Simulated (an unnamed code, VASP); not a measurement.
PbSe in VASP and in the unnamed code

File INCAR:

```
ALGO = Normal
EDIFF = 1E-6
ENCUT = 500
GGA = PE
GGA_COMPAT = False
ISIF = 2
ISMEAR = 0
LASPH = True
LCHARG = False
LREAL = False
LWAVE = False
NBANDS = 17
NELM = 120
PREC = Accurate
SIGMA = 0.01
```

Contents of KPOINTS:

```
k-points
0
Gamma
  8 8 8
```

Contents of POSCAR:

```
PbSe
1.0
    0.0000000000      3.0886849869      3.0886849869
    3.0886849869      0.0000000000      3.0886849869
    3.0886849869      3.0886849869      0.0000000000
Pb Se
1 1
Direct
    0.0000000000      0.0000000000      0.0000000000
    0.5000000000      0.5000000000      0.5000000000
```

Input for the unnamed code:

```yaml
crystal:
  lattice:
    - [0.0, 3.0886849869, 3.0886849869]
    - [3.0886849869, 0.0, 3.0886849869]
    - [3.0886849869, 3.0886849869, 0.0]
  atoms:
    - { symbol: Pb, position: [0.0, 0.0, 0.0] }
    - { symbol: Se, position: [0.5, 0.5, 0.5] }
kpoints:
  mp_grid: { grid: [8, 8, 8] }
  band_path:
    path:
      - [0.0, 0.0, 0.0]
      - [0.5, 0.0, 0.5]
      - [0.625, 0.25, 0.625]
      - [0.375, 0.375, 0.75]
      - [0.5, 0.5, 0.5]
      - [0.5, 0.25, 0.75]
      - [0.0, 0.0, 0.5]
    npoints: 1
hamiltonian:
  xc: pbe
scf:
  occupations: { method: fixed }
  n_extra_bands: 4
output:
  forces: true
  stress: true
  eigenvalues: true
```

Alike in both runs: task single point; functional PBE; k mesh 8 × 8 × 8; no spin polarisation.

|  | VASP | unnamed code |
| --- | --- | --- |
| version | VASP 6.6.1 | unnamed code |
| potentials or method | VASP PAW PBE potentials, release 64 (Pb_d, Se) | plane waves, PAW |
| plane-wave cutoff (eV) | 500 | 420 |
| occupations | gaussian, width 0.01 eV | fixed |
| valence electrons in the cell | 20 | 30 |

|  | VASP | unnamed code | unnamed code less VASP |
| --- | --- | --- | --- |
| gap on the k mesh at the Fermi level (eV) | 0.38 | 0.37 | -0.005 |
| pressure (GPa) | 0.9 | 0.9 | +0.02 |

VASP's potentials hold 20 valence electrons a cell and the unnamed code's 30, so a difference there can come from the potentials and not from the codes.

Spin-orbit coupling is off throughout.

Run times:

|  | VASP | unnamed code |
| --- | --- | --- |
| wall time | not given | 2.3 s |
| run on | 1 core | 2 threads |
| processor | Intel Xeon 8259CL | Intel Xeon at 2.5 GHz (Skylake/Cascade Lake) |
| launch command | `mpirun -np 1 vasp_std > vasp.out` | `dft run input.yaml --threads 2 --pin off --max-ram 3686MiB --backend cpu --events-out ev --progress --plain --runs-dir out` |

Each time is that of a single run on a host shared with other jobs, which can slow it. A time includes anything else that the run computed. The unnamed code was a development build.
